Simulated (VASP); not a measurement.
# Ta5C: single point with PBE

Crystal: Ta5C.

```
Ta C
1.0
     0.00000    3.80818    3.80818
     3.80818    0.00000    3.80818
     3.80818    3.80818    0.00000
Ta C
5 1
Direct
  0.75000 0.75000 0.75000
  0.37667 0.37667 0.86998
  0.37667 0.86998 0.37667
  0.37667 0.37667 0.37667
  0.86998 0.37667 0.37667
  0.00000 0.00000 0.00000
```

The cell was generated, and may not be a known phase.

```yaml
Program: VASP 6.6.1
Task: single point
Functional: PBE
Potentials_or_basis: VASP PAW PBE potentials, release 64 (Ta_pv, C)
Cutoff: 520 eV
k_mesh: 8 × 8 × 8
Occupations: gaussian, width 0.1 eV
Spin: no spin polarisation
Dipole_correction: no
Further_INCAR_settings: ALGO = Normal; EDIFF = 1e-07; NBANDS = 38
```

| Property | Result |
| --- | --- |
| Pressure | 0.1 GPa |
| Largest force | 0.009 eV/Å |
| Band gap on the k mesh | zero (an odd number of electrons rules out a gap without spin polarisation) |

Forces in eV/Å, atoms in the order of the input:
```
Ta   0.000  0.000  0.000
Ta   0.005  0.005 -0.005
Ta   0.005 -0.005  0.005
Ta  -0.005 -0.005 -0.005
Ta  -0.005  0.005  0.005
C    0.000  0.000  0.000
```

Levels at points of the mesh, in eV from the Fermi level:
| k point | band 27 | band 28 | band 29 | band 30 | band 31 | band 32 |
| --- | --- | --- | --- | --- | --- | --- |
| (0.00, 0.00, 0.00) | -0.25 | -0.25 | -0.25 | 0.22 | 0.22 | 2.21 |
| (0.50, 0.00, 0.00) | -0.70 | -0.70 | -0.67 | -0.06 | 0.19 | 0.19 |
| (0.50, 0.50, 0.00) | -0.78 | -0.53 | 0.05 | 0.05 | 0.64 | 0.64 |

Wall time 83 s on 1 thread of Intel(R) Xeon(R) 6975P-C (Granite Rapids), with other jobs on the host, peak memory 0.29 GiB.

Caveat: spin-orbit coupling is left out, which moves the levels of the heavy elements.
